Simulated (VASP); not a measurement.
## Dy: single point with PBE

Dy:

```
Dy
1.0
     3.26108    0.00000    0.00000
     0.00000    3.26108    0.00000
     0.00000    0.00000    3.26108
Dy
1
Direct
  0.00000 0.00000 0.00000
```

This isn't the form of Dy at room conditions, which is hcp.

```json
{
 "Program": "VASP 6.6.1",
 "Task": "single point",
 "Functional": "PBE",
 "Potentials or basis": "VASP PAW PBE potentials, release 64 (Dy)",
 "Cutoff": "520 eV",
 "k mesh": "11 × 11 × 11",
 "Occupations": "fermi-dirac, width 0.03 eV",
 "Spin": "collinear spin, ferromagnetic start",
 "Starting moments": "[5.0] μB"
}
```

```yaml
Pressure: 0.4 GPa
Net_moment: 4.63 μB per cell
Site_moments: Dy +4.49 μB
Valence_electrons_inside_the_program's_atomic_spheres: Dy 17.84
```

Levels at points of the mesh, in eV from the Fermi level:
Spin up:
```
           k point  band 9  band 10  band 11  band 12  band 13  band 14  band 15  band 16
(0.00, 0.00, 0.00)   -3.11    -2.53    -2.53    -2.53    -0.55    -0.55     6.20     6.20
```
Spin down:
```tsv
k point	band 5	band 6	band 7	band 8	band 9	band 10	band 11	band 12
(0.00, 0.00, 0.00)	-4.45	-0.13	-0.13	-0.13	0.16	0.16	0.87	0.87
```

Wall time 100 s on 1 thread of Intel(R) Xeon(R) Platinum 8124M CPU @ 3.00GHz (Skylake/Cascade Lake), with other jobs on the host, peak memory 0.2 GiB.

Caveat: the magnetic or orbital state may not be the lowest; spin-orbit coupling is left out, which moves the levels of the heavy elements; semilocal functionals describe open f shells poorly, which spoils levels, moments and volumes. The state reached can hang on the start; a lower one may exist.
